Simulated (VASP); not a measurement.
# Au in VASP: a series of runs

The runs below take Au through single point, with revPBE.

All numbers are computed with VASP 6.6.1; they aren't measurements. Logs are shortened: lines on timing, memory, paths and dates and some standing lists are left out, and cuts for length are marked.

**1. The cell of the first run**

The typed cell holds 2 atoms: a = 4.784 Å, b = 4.784 Å, c = 2.868 Å, α = 90.00°, β = 90.00°, γ = 145.90°.

**2. Single point, revPBE (18.40 Å³/atom)**

File INCAR:

```
SYSTEM = Au
PREC     = Accurate       ! precision mode
ENCUT    = 500            ! plane-wave cutoff, eV
EDIFF    = 1E-6           ! SCF threshold, eV
ISMEAR   = -1             ! smearing method
SIGMA    = 0.1            ! smearing width, eV
LREAL    = .FALSE.        ! projectors in reciprocal space
LASPH    = .TRUE.         ! aspherical terms in the spheres
NELM     = 120            ! most SCF steps
ALGO     = Normal         ! electronic algorithm
ISIF     = 2              ! what is computed and relaxed
LWAVE    = .FALSE.        ! write WAVECAR
LCHARG   = .FALSE.        ! write CHGCAR
GGA      = RE             ! functional
NBANDS   = 18             ! bands
GGA_COMPAT= .FALSE.
```

File KPOINTS:

```
Automatic mesh
0
G
  13 13 12
  0 0 0
```

File POSCAR:

```
Au
1.0
   -3.0249020286      3.4434102020      1.3712557048
    3.4434102020     -3.0249020286      1.3712557048
    1.9825751352      1.9825751352     -0.6047572186
Au
2
Direct
    0.0075288316      0.9924711684      0.0000000000
    0.7424711684      0.2575288316      0.5000000000
```

Potentials or basis: VASP PAW PBE potentials, release 64 (Au).

Started as:

```console
$ cat potpaw_PBE.64/Au/POTCAR > POTCAR
$ mpirun -np 1 vasp_std > vasp.out
```

OUTCAR:

```text
SYSTEM = Au
   PREC = Accurate
   ENCUT = 500
   EDIFF = 1E-6
   ISMEAR = -1
   LREAL = .FALSE.
   LASPH = .TRUE.
   NELM = 120
   ISIF = 2
   GGA = RE

 ion  position               nearest neighbor table
   1  0.008  0.992  0.000-   2 2.82   2 2.82   2 2.94   2 2.94   2 2.94   2 2.94
   2  0.742  0.258  0.500-   1 2.82   1 2.82   1 2.94   1 2.94   1 2.94   1 2.94

  LATTYP: Found a base centered monoclinic cell.
 ALAT       =     2.8056491253
 B/A-ratio  =     3.2604130002
 C/A-ratio  =     1.0223175067
 COS(beta)  =    -0.0001111205

  Lattice vectors:

 A1 = (   3.0249020286,  -3.4434102020,  -1.3712557048)
 A2 = (  -3.4434102020,   3.0249020286,  -1.3712557048)
 A3 = (   1.9825751352,   1.9825751352,  -0.6047572186)

Analysis of symmetry for initial positions (statically):
=====================================================================
 Subroutine PRICEL returns:
 Original cell was already a primitive cell.

 Routine SETGRP: Setting up the symmetry group for a
 base centered monoclinic supercell.

 Subroutine GETGRP returns: Found  4 space group operations
 (whereof  2 operations were pure point group operations)
 out of a pool of  4 trial point group operations.

The static configuration has the point symmetry C_2 .
 The point group associated with its full space group is C_2h.

Analysis of symmetry for dynamics (positions and initial velocities):
=====================================================================
 Subroutine PRICEL returns:
 Original cell was already a primitive cell.

 Routine SETGRP: Setting up the symmetry group for a
 base centered monoclinic supercell.

 Subroutine GETGRP returns: Found  4 space group operations
 (whereof  2 operations were pure point group operations)
 out of a pool of  4 trial point group operations.

The dynamic configuration has the point symmetry C_2 .
 The point group associated with its full space group is C_2h.

 Subroutine INISYM returns: Found  4 space group operations
 (whereof  2 operations are pure point group operations),
 and found     1 'primitive' translations

----------------------------------------------------------------------------------------

                                     Primitive cell

  volume of cell :      36.8068

  direct lattice vectors                    reciprocal lattice vectors
    -3.024902029  3.443410202  1.371255705    -0.024160896  0.130438939  0.348411229
     3.443410202 -3.024902029  1.371255705     0.130438939 -0.024160896  0.348411229
     1.982575135  1.982575135 -0.604757219     0.240979964  0.240979964 -0.073547249

  length of vectors
     4.784082808  4.784082808  2.868264218     0.372811548  0.372811548  0.348642918

  position of ions in fractional coordinates (direct lattice)
     0.007528832  0.992471168  1.000000000
     0.742471168  0.257528832  0.500000000

  ion indices of the primitive-cell ions
   primitive index   ion index
                 1           1
                 2           2

----------------------------------------------------------------------------------------

 KPOINTS: Automatic mesh

Automatic generation of k-mesh.
 Grid dimensions read from file:
 generate k-points for:   13   13   12

 Generating k-lattice:

  Cartesian coordinates                     Fractional coordinates (reciprocal lattice)
    -0.001858530  0.010033765  0.026800864     0.076923077  0.000000000 -0.000000000
     0.010033765 -0.001858530  0.026800864     0.000000000  0.076923077 -0.000000000
     0.020081664  0.020081664 -0.006128937     0.000000000  0.000000000  0.083333333

  Length of vectors
     0.028677811  0.028677811  0.029053576

  Shift w.r.t. Gamma in fractional coordinates (k-lattice)
     0.000000000  0.000000000  0.000000000

 Subroutine IBZKPT returns following result:
 ===========================================

 Found    553 irreducible k-points:

 Following reciprocal coordinates:
            Coordinates               Weight
  0.000000  0.000000  0.000000      1.000000
  0.076923 -0.000000  0.000000      4.000000
  0.153846  0.000000  0.000000      4.000000
  0.230769  0.000000  0.000000      4.000000
  0.307692  0.000000  0.000000      4.000000
  0.384615  0.000000  0.000000      4.000000
[... 16 lines left out ...]
  0.384615  0.153846 -0.000000      4.000000
  0.461538  0.153846  0.000000      4.000000
 [... further k-points ...]
   k-points           NKPTS =    553   k-points in BZ     NKDIM =    553   number of bands    NBANDS=     18
   number of dos      NEDOS =    301   number of ions     NIONS =      2
   total plane-waves  NPLWV =  31104
   dimension x,y,z NGX =    36 NGY =   36 NGZ =   24
   dimension x,y,z NGXF=    72 NGYF=   72 NGZF=   48
   ions per type =               2
   NGX,Y,Z   is equivalent  to a cutoff of  12.51, 12.51, 13.91 a.u.
   NGXF,Y,Z  is equivalent  to a cutoff of  25.02, 25.02, 27.82 a.u.
 SYSTEM =  Au
   PREC   = accura    normal or accurate (medium, high low for compatibility)
   ISTART =      0    job   : 0-new  1-cont  2-samecut
   ICHARG =      2    charge: 1-file 2-atom 10-const
   ISPIN  =      1    spin polarized calculation?
   LNONCOLLINEAR =      F non collinear calculations
   LSORBIT =      F    spin-orbit coupling
   LASPH  =      T    aspherical Exc in radial PAW
   ENCUT  =  500.0 eV  36.75 Ry    6.06 a.u.   8.72  8.72  5.23*2*pi/ulx,y,z
   NELM   =    120;   NELMIN=  2; NELMDL= -5     # of ELM steps
   EDIFF  = 0.1E-05   stopping-criterion for ELM
   LREAL  =      F    real-space projection
   EDIFFG = 0.1E-04   stopping-criterion for IOM
   NSW    =      0    number of steps for IOM
   IBRION =     -1    ionic relax: 0-MD 1-quasi-New 2-CG
   NFREE  =      0    steps in history (QN), initial steepest desc. (CG)
   ISIF   =      2    stress and relaxation
   ISYM   =      2    0-nonsym 1-usesym 2-fastsym
   POTIM  = 0.5000    time-step for ionic-motion
   TEBEG  =    0.0;   TEEND  =   0.0 temperature during run
   PSTRESS=    0.0 pullay stress
   NELECT =      22.0000    total number of electrons
   NUPDOWN=      -1.0000    fix difference up-down
   EMIN   =  10.00;   EMAX   =-10.00  energy-range for DOS
   EFERMI =   0.00;   METHOD = LEGACY
   ISMEAR =    -1;   SIGMA  =   0.10  broadening in eV -4-tet -1-fermi 0-gaus
   EFERMI_NEDOS =   21; number of points for ismear=-14 and -15
   IALGO  =     38    algorithm
   IMIX   =      4    mixing-type and parameters
     AMIX     =   0.40;   BMIX     =  1.00
     AMIX_MAG =   1.60;   BMIX_MAG =  1.00
  volume/ion in A,a.u.               =      18.40       124.19
  Fermi-wavevector in a.u.,A,eV,Ry     =   1.379027  2.605984 25.874425  1.901717
  Thomas-Fermi vector in A             =   2.504035
   LORBIT       =      0    0 simple, 1 ext, 2 COOP (PROOUT), +10 PAW based schemes
   GGA     = RE    functional components
   LHFCALC =     F    Hartree Fock is set to
   AEXX    =    0.0000 exact exchange contribution
   IVDW    =     0    specifies the selected vdW correction
   LEPSILON=     F    determine dielectric tensor
   LRPA    =     F    only Hartree local field effects (RPA)
 non-spin polarized calculation
  energy-cutoff  :      500.00
  volume of cell :       36.81
 maximum number of plane-waves:       959
   NGX = 17   NGY = 17   NGZ = 11

 number of electron      22.0000002 magnetization

 Free energy of the ion-electron system (eV)
  ---------------------------------------------------
  ext. energy  EPLUGINS =         0.00000000
  ---------------------------------------------------
  free energy    TOTEN  =        -5.36459599 eV

  energy without entropy =       -5.34633902  energy(sigma->0) =       -5.35546750

 E-fermi :   8.2792     XC(G=0): -12.1437

 val. band max:        8.2705870780   @ k =   0.3846   0.1538   0.0833
 cond. band min:       8.2856938388   @ k =  -0.2308   0.2308   0.5000
 fundamental gap:      0.0151067608
 Fermi energy:         8.2791703201

 k-point     1 :       0.0000    0.0000    0.0000
  band No.  band energies     occupation
      1      -0.7672      2.00000
      2       1.6917      2.00000
      3       2.3051      2.00000
      4       2.8556      2.00000
      5       3.9002      2.00000
      6       4.4484      2.00000
[... 10 lines left out ...]
     17      24.0725      0.00000
     18      25.5979      0.00000

 k-point     2 :       0.0769   -0.0000    0.0000
  band No.  band energies     occupation
      1      -0.6185      2.00000
      2       1.7520      2.00000
      3       2.4331      2.00000
      4       2.9614      2.00000
      5       3.9304      2.00000
      6       4.4455      2.00000
[... 10 lines left out ...]
     17      23.8841      0.00000
     18      26.5397      0.00000

 k-point     3 :       0.1538    0.0000    0.0000
  band No.  band energies     occupation
      1      -0.1983      2.00000
      2       1.8995      2.00000
      3       2.7976      2.00000
      4       3.2804      2.00000
      5       4.0135      2.00000
      6       4.4422      2.00000
[... 10 lines left out ...]
     17      24.2301      0.00000
     18      26.4070      0.00000

 k-point     4 :       0.2308    0.0000    0.0000
  band No.  band energies     occupation
      1       0.4066      2.00000
      2       2.0814      2.00000
      3       3.2977      2.00000
      4       3.5708      2.00000
      5       4.0670      2.00000
      6       4.1257      2.00000
[... 10 lines left out ...]
     17      24.5896      0.00000
     18      25.6646      0.00000

 k-point     5 :       0.3077    0.0000    0.0000
  band No.  band energies     occupation
      1       1.0338      2.00000
      2       2.2321      2.00000
      3       3.1971      2.00000
      4       3.8652      2.00000
      5       4.1385      2.00000
      6       4.2267      2.00000
[... 10 lines left out ...]
     17      24.4609      0.00000
     18      25.0164      0.00000

 k-point     6 :       0.3846    0.0000    0.0000
  band No.  band energies     occupation
      1       1.4991      2.00000
      2       2.2303      2.00000
      3       3.0074      2.00000
      4       3.9912      2.00000
      5       4.2821      2.00000
      6       4.5200      2.00000
[... 10 lines left out ...]
     17      24.4035      0.00000
     18      24.6634      0.00000

 k-point     7 :       0.4615    0.0000    0.0000
  band No.  band energies     occupation
      1       1.7404      2.00000
      2       2.1113      2.00000
      3       3.0223      2.00000
      4       3.9402      2.00000
      5       4.3051      2.00000
      6       4.4892      2.00000
[... 10 lines left out ...]
     17      24.1362      0.00000
     18      24.7737      0.00000

 k-point     8 :       0.0769    0.0769    0.0000
  band No.  band energies     occupation
      1      -0.2498      2.00000
      2       1.8850      2.00000
      3       2.8449      2.00000
      4       3.2340      2.00000
      5       3.9837      2.00000
      6       4.4618      2.00000
[... 10 lines left out ...]
     17      24.1876      0.00000
     18      26.4837      0.00000
[... 229 lines left out ...]
     17      24.6717      0.00000
     18      25.5422      0.00000

 k-point    20 :       0.1538    0.1538    0.0000
  band No.  band energies     occupation
      1       0.8923      2.00000
      2       2.2359      2.00000
      3       3.4111      2.00000
      4       3.6014      2.00000
      5       4.1389      2.00000
      6       4.2058      2.00000
[... 10 lines left out ...]
     17      24.3207      0.00000
     18      26.0602      0.00000

 k-point    21 :       0.2308    0.1538    0.0000
  band No.  band energies     occupation
      1       1.3465      2.00000
      2       2.3676      2.00000
      3       3.2008      2.00000
      4       3.6096      2.00000
      5       4.1728      2.00000
      6       4.2096      2.00000
[... 10 lines left out ...]
     17      23.9961      0.00000
     18      25.5696      0.00000

 k-point    22 :       0.3077    0.1538    0.0000
  band No.  band energies     occupation
      1       1.5766      2.00000
      2       2.3666      2.00000
      3       3.1490      2.00000
      4       3.7397      2.00000
      5       4.1880      2.00000
      6       4.1887      2.00000
[... 10 lines left out ...]
     17      24.7236      0.00000
     18      25.2074      0.00000

 k-point    23 :       0.3846    0.1538   -0.0000
  band No.  band energies     occupation
      1       1.6830      2.00000
      2       2.2446      2.00000
      3       3.1722      2.00000
      4       3.8326      2.00000
      5       4.2443      2.00000
      6       4.2993      2.00000
[... 10 lines left out ...]
     17      23.9447      0.00000
     18      25.1416      0.00000

 k-point    24 :       0.4615    0.1538    0.0000
  band No.  band energies     occupation
      1       1.6924      2.00000
      2       2.1322      2.00000
      3       3.1598      2.00000
      4       3.8574      2.00000
      5       4.3586      2.00000
      6       4.3783      2.00000
[... 10 lines left out ...]
     17      24.3067      0.00000
     18      24.9450      0.00000

 [... further k-points ...]

------------------------ aborting loop because EDIFF is reached ----------------------------------------

  FORCE on cell =-STRESS in cart. coord.  units (eV):
  Direction    XX          YY          ZZ          XY          YZ          ZX
  --------------------------------------------------------------------------------------
  -------------------------------------------------------------------------------------
  Total        1.1277746      1.1277746      1.1929062     -0.2234365      0.0461393      0.0461393
  in kB       49.0912841     49.0912841     51.9264204     -9.7260420      2.0084121      2.0084120
  external PRESSURE =      50.0363296 kB  Pullay stress =       0.0000000 kB

 VOLUME and BASIS-vectors are now :
 -----------------------------------------------------------------------------
  energy-cutoff  :      500.00
  volume of cell :       36.81
      direct lattice vectors                 reciprocal lattice vectors
    -3.024902029  3.443410202  1.371255705    -0.024160896  0.130438939  0.348411229
     3.443410202 -3.024902029  1.371255705     0.130438939 -0.024160896  0.348411229
     1.982575135  1.982575135 -0.604757219     0.240979964  0.240979964 -0.073547249

 POSITION                                       TOTAL-FORCE (eV/Angst)
 -----------------------------------------------------------------------------------
      3.39471     -2.97620      1.37126         0.022500     -0.022500     -0.000000
     -0.36784      2.76892      1.06888        -0.022500      0.022500      0.000000
 -----------------------------------------------------------------------------------
    total drift:                               -0.000000     -0.000000      0.000000

  FREE ENERGIE OF THE ION-ELECTRON SYSTEM (eV)
  ---------------------------------------------------
  free  energy   TOTEN  =        -5.3645959885 eV

  energy  without entropy=       -5.3463390205  energy(sigma->0) =       -5.35546750
```

Wall time 5.4 min (1 thread of Oxide Virtual Turin-like, shared host); peak memory 0.37 GiB.

What came out:

* Free energy: -5.3646 eV
* Pressure: 5.0 GPa
* Largest force: 0.032 eV/Å
* Band gap on the k mesh: zero (bands 11 and 12 overlap by 5.46 eV)

Forces in eV/Å, atoms in the order of the input:
```
Au   0.022 -0.022  0.000
Au  -0.022  0.022  0.000
```

Caveat: the cell stands under pressure; the PAW data sets were made with another functional, which shifts forces and pressure a little; spin-orbit coupling is left out, which moves the levels of the heavy elements.

**3. Single point, revPBE (19.17 Å³/atom)**

This run uses another cell than the first one, of 19.17 Å³/atom.

File INCAR:

```
ALGO = Normal
EDIFF = 1E-6
ENCUT = 500
GGA = RE
GGA_COMPAT = False
ISIF = 2
ISMEAR = -1
LASPH = True
LCHARG = False
LREAL = False
LWAVE = False
NBANDS = 18
NELM = 120
PREC = Accurate
SIGMA = 0.1
```

File KPOINTS:

```
k-points
0
Gamma
  13 13 12
```

File POSCAR:

```
Au
1.0
   -3.0663441924      3.4905860671      1.3900423641
    3.4905860671     -3.0663441924      1.3900423641
    2.0097370740      2.0097370740     -0.6130425937
Au
2
Direct
    0.0075288316      0.9924711684      0.0000000000
    0.7424711684      0.2575288316      0.5000000000
```

Potentials or basis: VASP PAW PBE potentials, release 64 (Au).

Started as:

```console
$ cat potpaw_PBE.64/Au/POTCAR > POTCAR
$ mpirun -np 1 vasp_std > vasp.out
```

It took 6.5 min on 1 thread of Oxide Virtual Turin-like, shared host; peak memory 0.38 GiB.

Results (log left out):

```yaml
Free_energy: -5.3873 eV
Pressure: -0.3 GPa
Band_gap_on_the_k_mesh: zero (bands 11 and 12 overlap by 5.40 eV)
```

Forces on the atoms (eV/Å):
```
Au   0.002 -0.002  0.000
Au  -0.002  0.002  0.000
```

Stress tensor (GPa, compression positive):
```
-0.48 -0.78  0.23
-0.78 -0.48  0.23
 0.23  0.23  0.19
```

Levels at points of the mesh, in eV from the Fermi level:
| k point | band 8 | band 9 | band 10 | band 11 | band 12 | band 13 | band 14 | band 15 |
| --- | --- | --- | --- | --- | --- | --- | --- | --- |
| (0.00, 0.00, 0.00) | -2.58 | -2.26 | -2.05 | -1.51 | 0.34 | 3.47 | 10.87 | 14.69 |
| (0.00, 0.00, 0.50) | -3.65 | -2.04 | -2.04 | 0.06 | 0.06 | 6.32 | 6.32 | 8.71 |

Caveat: the PAW data sets were made with another functional, which shifts forces and pressure a little; spin-orbit coupling is left out, which moves the levels of the heavy elements.
